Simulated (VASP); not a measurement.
## TaNbO: single point with PBE

The system is TaNbO.

```
Ta Nb O
1.0
     2.95095    0.00000    0.00000
    -0.03032    3.29797    0.00000
    -0.42326   -0.38380    4.12507
Ta Nb O
1 1 1
Cartesian
  0.0000 0.0000 0.0000
  1.2487 1.4571 2.0625
  -0.2116 -0.1919 2.0625
```

- Program: VASP 6.6.1
- Task: single point
- Functional: PBE
- Potentials or basis: VASP PAW PBE potentials, release 64 (Ta_pv, Nb_sv, O)
- Cutoff: 520 eV
- k mesh: 6 × 6 × 4
- Occupations: gaussian, width 0.1 eV
- Spin: no spin polarisation
- Dipole correction: no
- Further INCAR settings: ALGO = Normal; EDIFF = 1e-06; NBANDS = 22

| Item | Value |
| --- | --- |
| Pressure | 8.4 GPa |
| Band gap on the k mesh | zero (band 15 reaches 11.63 eV, above the bottom of band 16 at 9.61 eV) |

Stress tensor (GPa, compression positive):
```
-2.38  0.51  3.57
 0.51  2.63  5.34
 3.57  5.34 25.03
```

Levels at points of the mesh, in eV from the Fermi level:
| k point | band 11 | band 12 | band 13 | band 14 | band 15 | band 16 | band 17 | band 18 | band 19 | band 20 |
| --- | --- | --- | --- | --- | --- | --- | --- | --- | --- | --- |
| (0.00, 0.00, 0.00) | -6.51 | -6.33 | -4.54 | -2.28 | -1.29 | 0.35 | 0.84 | 1.55 | 3.05 | 3.63 |
| (0.50, 0.00, 0.00) | -7.24 | -2.50 | -2.05 | -1.92 | -0.43 | 0.16 | 0.68 | 0.97 | 2.43 | 3.85 |
| (0.00, 0.50, 0.00) | -7.46 | -3.41 | -2.63 | -1.66 | -0.26 | 0.30 | 1.48 | 1.71 | 1.85 | 3.60 |
| (0.50, 0.50, 0.00) | -6.58 | -4.42 | -4.29 | -4.10 | 1.59 | 2.42 | 3.57 | 3.67 | 4.06 | 4.43 |
| (0.00, 0.00, 0.50) | -6.75 | -4.76 | -3.59 | -2.14 | -0.18 | 0.09 | 0.99 | 1.18 | 1.43 | 2.10 |
| (0.50, 0.00, 0.50) | -9.27 | -3.82 | -2.20 | -0.86 | 0.51 | 1.71 | 2.53 | 3.43 | 3.69 | 5.03 |
| (0.00, 0.50, 0.50) | -8.24 | -3.97 | -1.85 | -0.48 | -0.31 | 0.27 | 1.56 | 3.54 | 3.94 | 4.79 |
| (0.50, 0.50, 0.50) | -7.64 | -2.71 | -2.63 | -2.05 | 0.51 | 0.91 | 1.11 | 1.78 | 2.83 | 4.49 |

Run time: 43 s on 1 thread of Intel Xeon 6975P-C (shared host), peak memory 0.21 GiB.

Caveat: the k points lie up to 0.38 Å⁻¹ apart; spin-orbit coupling is left out, which moves the levels of the heavy elements.
